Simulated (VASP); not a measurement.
# SnTe in VASP: further runs, part 2 of 2

VASP 6.6.1. Earlier steps stand in the parts before.

## 3. Single point, PBEsol (31.08 Å³/atom)

This run uses another cell than the first one, of 31.08 Å³/atom.

Contents of INCAR:

```
ALGO     = Normal         # electronic algorithm
EDIFF    = 1E-6           # SCF threshold, eV
ENCUT    = 500            # plane-wave cutoff, eV
GGA      = PS             # functional
GGA_COMPAT= F            
ISIF     = 2              # what is computed and relaxed
ISMEAR   = 0              # smearing method
LASPH    = T              # aspherical terms in the spheres
LCHARG   = F              # write CHGCAR
LREAL    = F              # projectors in reciprocal space
LWAVE    = F              # write WAVECAR
NBANDS   = 17             # bands
NELM     = 120            # most SCF steps
PREC     = Accurate       # precision mode
SIGMA    = 0.05           # smearing width, eV
```

Contents of KPOINTS:

```
k-points
0
Gamma
  8 8 8
```

Contents of POSCAR:

```
SnTe
1.0
    0.0000000000      3.1440892064      3.1440892064
    3.1440892064      0.0000000000      3.1440892064
    3.1440892064      3.1440892064      0.0000000000
Sn Te
1 1
Direct
    0.5000000000      0.5000000000      0.5000000000
    0.0000000000      0.0000000000      0.0000000000
```

Potentials or basis: VASP PAW PBE potentials, release 64 (Sn_d, Te).

The run is started by

```console
cat potpaw_PBE.64/Sn_d/POTCAR potpaw_PBE.64/Te/POTCAR > POTCAR
mpirun -np 1 vasp_std > vasp.out
```

OUTCAR:

```text
EDIFF = 1E-6
   ENCUT = 500
   GGA = PS
   ISIF = 2
   ISMEAR = 0
   LASPH = T
   LREAL = F
   NELM = 120
   PREC = Accurate

 ion  position               nearest neighbor table
   1  0.500  0.500  0.500-   2 3.14   2 3.14   2 3.14   2 3.14   2 3.14   2 3.14
   2  0.000  0.000  0.000-   1 3.14   1 3.14   1 3.14   1 3.14   1 3.14   1 3.14

  LATTYP: Found a face centered cubic cell.
 ALAT       =     6.2881784128

  Lattice vectors:

 A1 = (   0.0000000000,   3.1440892064,   3.1440892064)
 A2 = (   3.1440892064,   0.0000000000,   3.1440892064)
 A3 = (   3.1440892064,   3.1440892064,   0.0000000000)

Analysis of symmetry for initial positions (statically):
=====================================================================
 Subroutine PRICEL returns:
 Original cell was already a primitive cell.

 Routine SETGRP: Setting up the symmetry group for a
 face centered cubic supercell.

 Subroutine GETGRP returns: Found 48 space group operations
 (whereof 48 operations were pure point group operations)
 out of a pool of 48 trial point group operations.

[... 153 lines left out ...]

 Free energy of the ion-electron system (eV)
  ---------------------------------------------------
  ext. energy  EPLUGINS =         0.00000000
  ---------------------------------------------------
  free energy    TOTEN  =        -8.33785770 eV

  energy without entropy =       -8.33782510  energy(sigma->0) =       -8.33784140

 E-fermi :   6.9096     XC(G=0):  -9.6826

 val. band max:        6.8289289032   @ k =   0.5000   0.0000   0.0000
 cond. band min:       6.9903091692   @ k =   0.5000   0.0000   0.0000
 fundamental gap:      0.1613802660
 Fermi energy:         6.9096190358

 k-point     1 :       0.0000    0.0000    0.0000
  band No.  band energies     occupation
      1     -14.9051      2.00000
      2     -14.9051      2.00000
      3     -14.8977      2.00000
      4     -14.8977      2.00000
      5     -14.8977      2.00000
      6      -5.9833      2.00000
[... 457 lines left out ...]
      4     -14.8923      2.00000
      5     -14.8890      2.00000
      6      -4.4920      2.00000
[... 9 lines left out ...]
     16      16.2709      0.00000
     17      16.3353      0.00000

 [... further k-points ...]
[... 5 lines left out ...]
  --------------------------------------------------------------------------------------
  -------------------------------------------------------------------------------------
  Total       -0.0034036     -0.0034036     -0.0034036     -0.0000000     -0.0000000      0.0000000
  in kB       -0.0877266     -0.0877266     -0.0877266     -0.0000000     -0.0000000      0.0000000
  external PRESSURE =      -0.0877266 kB  Pullay stress =       0.0000000 kB

 VOLUME and BASIS-vectors are now :
 -----------------------------------------------------------------------------
  energy-cutoff  :      500.00
  volume of cell :       62.16
      direct lattice vectors                 reciprocal lattice vectors
     0.000000000  3.144089206  3.144089206    -0.159028567  0.159028567  0.159028567
     3.144089206  0.000000000  3.144089206     0.159028567 -0.159028567  0.159028567
     3.144089206  3.144089206  0.000000000     0.159028567  0.159028567 -0.159028567

 POSITION                                       TOTAL-FORCE (eV/Angst)
 -----------------------------------------------------------------------------------
      3.14409      3.14409      3.14409         0.000000     -0.000000      0.000000
      0.00000      0.00000      0.00000        -0.000000      0.000000      0.000000
 -----------------------------------------------------------------------------------
    total drift:                                0.000000     -0.000000      0.000000

  FREE ENERGIE OF THE ION-ELECTRON SYSTEM (eV)
  ---------------------------------------------------
  free  energy   TOTEN  =        -8.3378576976 eV

  energy  without entropy=       -8.3378251022  energy(sigma->0) =       -8.33784140
```

OSZICAR:

```text
N       E                     dE             d eps       ncg     rms          rms(c)
DAV:   1     0.116880328726E+03    0.11688E+03   -0.94553E+03  1003   0.135E+03
DAV:   2     0.203083139140E+01   -0.11485E+03   -0.11210E+03  1058   0.318E+02
DAV:   3    -0.811566200464E+01   -0.10146E+02   -0.10018E+02  1200   0.841E+01
DAV:   4    -0.838423571870E+01   -0.26857E+00   -0.26842E+00  1200   0.144E+01
DAV:   5    -0.839355560343E+01   -0.93199E-02   -0.93192E-02  1404   0.263E+00    0.497E+00
DAV:   6    -0.834060868772E+01    0.52947E-01   -0.11171E-01  1386   0.264E+00    0.310E+00
DAV:   7    -0.833848588768E+01    0.21228E-02   -0.45543E-02  1248   0.127E+00    0.683E-01
DAV:   8    -0.833780787963E+01    0.67801E-03   -0.70751E-03  1255   0.717E-01    0.169E-01
DAV:   9    -0.833788302989E+01   -0.75150E-04   -0.57892E-04  1320   0.216E-01    0.419E-02
DAV:  10    -0.833785830370E+01    0.24726E-04   -0.86396E-05  1323   0.857E-02    0.203E-02
DAV:  11    -0.833785788819E+01    0.41551E-06   -0.29044E-05  1305   0.460E-02    0.238E-02
DAV:  12    -0.833785769756E+01    0.19063E-06   -0.22989E-06  1025   0.138E-02
   1 F= -.83378577E+01 E0= -.83378414E+01  d E =-.325954E-04
```

Run time: 22 s. Hardware: 1 thread of Intel Xeon 8259CL, shared host; peak memory 0.19 GiB.

What came out:

```
Free energy            : -8.3379 eV
Pressure               : 0.0 GPa
Band gap on the k mesh : 0.16 eV
```

Levels at points of the mesh, in eV from the valence-band top:
```
           k point  band 7  band 8  band 9  band 10  band 11  band 12  band 13  band 14
(0.00, 0.00, 0.00)   -4.63   -2.09   -2.09    -2.09     3.40     3.40     3.40     4.76
(0.50, 0.00, 0.00)   -8.34   -1.75   -1.75     0.00     0.16     0.39     0.39     7.76
(0.50, 0.50, 0.00)   -6.44   -5.59   -3.72    -3.72     2.13     5.00     5.00     6.47
```

Caveat: semilocal functionals underestimate gaps, and a narrow one can read as zero; the PAW data sets were made with another functional, which shifts forces and pressure a little; spin-orbit coupling is left out, which moves the levels of the heavy elements. A k mesh can miss the band edges.

## 4. Single point, PBEsol

This run uses another cell than the first one, of 31.08 Å³/atom.

Contents of INCAR:

```
PREC = Accurate ; ENCUT = 500
EDIFF = 1E-6 ; ISMEAR = 0
SIGMA = 0.05 ; LREAL = F
LASPH = T ; NELM = 120
ALGO = Normal ; ISIF = 2
LWAVE = F ; LCHARG = F
GGA = PS ; NBANDS = 17
GGA_COMPAT = F
```

Contents of KPOINTS:

```
Automatic mesh
0
Gamma
  8 8 8
```

POSCAR: that of step 3 with these lines changed.

```diff
@@ -9,2 +9,2 @@
     0.5000000000      0.5000000000      0.5000000000
-    0.0000000000      0.0000000000      0.0000000000
+    0.0127222853      0.0127222853     -0.0127222853
```

The run is started by

```console
cat potpaw_PBE.64/Sn_d/POTCAR potpaw_PBE.64/Te/POTCAR > POTCAR
mpirun -np 1 vasp_std > vasp.out
```

Run time: 38 s. Hardware: 1 thread of Intel Xeon 8259CL, shared host; peak memory 0.21 GiB.

The run converged. Its results:

| Item | Value |
| --- | --- |
| Free energy | -8.3377 eV |
| Pressure | 0.1 GPa |
| Largest force | 0.013 eV/Å |
| Band gap on the k mesh | 0.26 eV |

Forces on the atoms (eV/Å):
```
Sn   0.000  0.000  0.013
Te   0.000  0.000 -0.013
```

Stress tensor (GPa, compression positive):
```
0.04 0.00 0.00
0.00 0.04 0.00
0.00 0.00 0.21
```

Levels at points of the mesh, in eV from the valence-band top:
| k point | band 7 | band 8 | band 9 | band 10 | band 11 | band 12 | band 13 | band 14 |
| --- | --- | --- | --- | --- | --- | --- | --- | --- |
| (0.00, 0.00, 0.00) | -4.58 | -2.06 | -2.04 | -2.04 | 3.40 | 3.40 | 3.46 | 4.81 |
| (0.50, 0.00, 0.00) | -8.29 | -1.74 | -1.71 | 0.00 | 0.26 | 0.45 | 0.49 | 7.79 |
| (0.50, 0.50, 0.00) | -6.48 | -5.46 | -3.68 | -3.68 | 2.18 | 5.05 | 5.05 | 6.54 |
| (0.00, 0.50, 0.50) | -6.40 | -5.54 | -3.67 | -3.67 | 2.14 | 5.07 | 5.08 | 6.52 |

Caveat: semilocal functionals underestimate gaps, and a narrow one can read as zero; the PAW data sets were made with another functional, which shifts forces and pressure a little; spin-orbit coupling is left out, which moves the levels of the heavy elements. A k mesh can miss the band edges.

## 5. Overview

| cell | gap on the mesh (eV) | pressure (GPa) |
| --- | --- | --- |
| a = 4.469 Å, angles 60.0°, 2 atoms, atomic positions A | 0.12 | -0.7 |
| a = 4.446 Å, angles 60.0°, 2 atoms, atomic positions A | 0.16 | 0.0 |
| a = 4.446 Å, angles 60.0°, 2 atoms, atomic positions B | 0.26 | 0.1 |

Alike in all rows: task single point; level PBEsol; potentials or basis VASP PAW PBE potentials, release 64 (Sn_d, Te); no spin polarisation; k mesh 8 × 8 × 8; cutoff (eV) 500; smearing gaussian 0.05 eV.

Caveats: semilocal functionals underestimate gaps, and a narrow one can read as zero; the PAW data sets were made with another functional, which shifts forces and pressure a little; spin-orbit coupling is left out, which moves the levels of the heavy elements.

Total energies depend on the potentials used, so only differences within one code and one set of settings carry meaning.
